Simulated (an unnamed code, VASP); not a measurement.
## LaP: VASP beside the unnamed code

INCAR

```
SYSTEM = LaP
ALGO = Normal ; EDIFF = 1E-8
ENCUT = 520 ; ISIF = 2
ISMEAR = -1 ; LASPH = .TRUE.
LCHARG = .FALSE. ; LEFG = .TRUE.
LREAL = .FALSE. ; LWAVE = .FALSE.
NBANDS = 15 ; NELM = 80
PREC = Accurate ; SIGMA = 0.03
```

KPOINTS

```
k-points
0
G
  10 10 10
  0 0 0
```

File POSCAR:

```
LaP
1.0
    0.0602500000      3.0426250000      3.0426250000
    3.0426250000      0.0602500000      3.0426250000
    3.0426250000      3.0426250000      0.0602500000
La P
1 1
Direct
    0.0000000000      0.0000000000      0.0000000000
    0.5000000000      0.5000000000      0.5000000000
```

Input for the unnamed code:

```yaml
crystal:
  lattice:
    - [0.06025, 3.042625, 3.042625]
    - [3.042625, 0.06025, 3.042625]
    - [3.042625, 3.042625, 0.06025]
  atoms:
    - { symbol: La, position: [0.0, 0.0, 0.0] }
    - { symbol: P, position: [0.5, 0.5, 0.5] }
kpoints:
  mp_grid: { grid: [10, 10, 10] }
scf:
  occupations: { method: fermi_dirac, width: 0.03 }
hamiltonian:
  xc: lda
  pseudopotentials: { kind: all_electron, datasets: crystal }
output:
  forces: true
  stress: true
  eigenvalues: true
  efg: { contact_densities: true }
```

Change from the starting cell: equal xy, yz and zx shear strains of +2 %, crystal datasets.

Alike in both runs: task electric field gradients; functional LDA; k mesh 10 × 10 × 10; occupations fermi-dirac, width 0.03 eV; no spin polarisation.

|  | VASP | unnamed code |
| --- | --- | --- |
| version | VASP 6.6.1 | unnamed code |
| potentials or method | VASP PAW LDA potentials, release 64 (La, P), cutoff 520 eV | all-electron PAW with datasets made for the crystal, scalar-relativistic |

|  | VASP | unnamed code | unnamed code less VASP |
| --- | --- | --- | --- |
| pressure (GPa) | -3.3 | -3.2 | +0.05 |
| traceless stress, the component that is largest in VASP (GPa) | -0.70 | -0.70 | -0.001 |
| size of Vzz on the site where it differs most (V/Å²) | 0.0 | 0.2 | +0.13 |

LDA's correlation is that of Perdew and Zunger in VASP and of Perdew and Wang (1992) in the unnamed code. The unnamed code ran all-electron here, and VASP with PAW potentials.

Neither program's run includes spin-orbit coupling.

Time and hardware:

- unnamed code: 13 s of wall time on 1 thread of an Arm Neoverse V2, started by `dft run input.yaml --threads 1 --pin off --max-ram 3072MiB --backend cpu --events-out ev --progress --plain --runs-dir out`.

Each run was timed once on a host shared with other jobs, which can slow it. A time includes anything else that the run computed. The unnamed code was a development build. These times show the scale of the cost.
